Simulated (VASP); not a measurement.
Input of a VASP 6.6.1 run:

File INCAR:

```
SYSTEM = Sr
PREC = Accurate
ENCUT = 520
EDIFF = 1E-6
ISMEAR = 0
SIGMA = 0.05
LREAL = .FALSE.
LASPH = .TRUE.
NELM = 80
ALGO = Fast
ISIF = 2
LWAVE = .FALSE.
LCHARG = .FALSE.
GGA = CA
NBANDS = 11
```

Contents of KPOINTS:

```
regular mesh
0
G
  6 6 8
  0 0 0
```

Contents of POSCAR:

```
Sr
1.0
   11.8360655797      0.0000000000      0.0000000000
   -5.9180327899     10.2503334729      0.0000000000
    0.0000000000      0.0000000000      3.8099987470
Sr
1
Direct
    0.0000000000      0.0000000000      0.0000000000
```

Potentials or basis: VASP PAW LDA potentials, release 64 (Sr_sv).

The run is started by

```bash
$ cat potpaw_LDA.64/Sr_sv/POTCAR > POTCAR
$ mpirun -np 1 vasp_std > vasp.out
```

**Question.** Estimate the band gap on the k mesh.

**Answer.** Zero (filled and empty bands touch).

**Question.** Estimate the pressure.

**Answer.** 0.1 GPa.

Stress tensor (GPa, compression positive):
```
0.00 0.00 0.00
0.00 0.00 0.00
0.00 0.00 0.42
```

Cost: the LDA single point behind this took 3 min of wall time on one MPI rank of Intel Xeon Platinum 8559C (Emerald Rapids). The host was shared with other jobs.
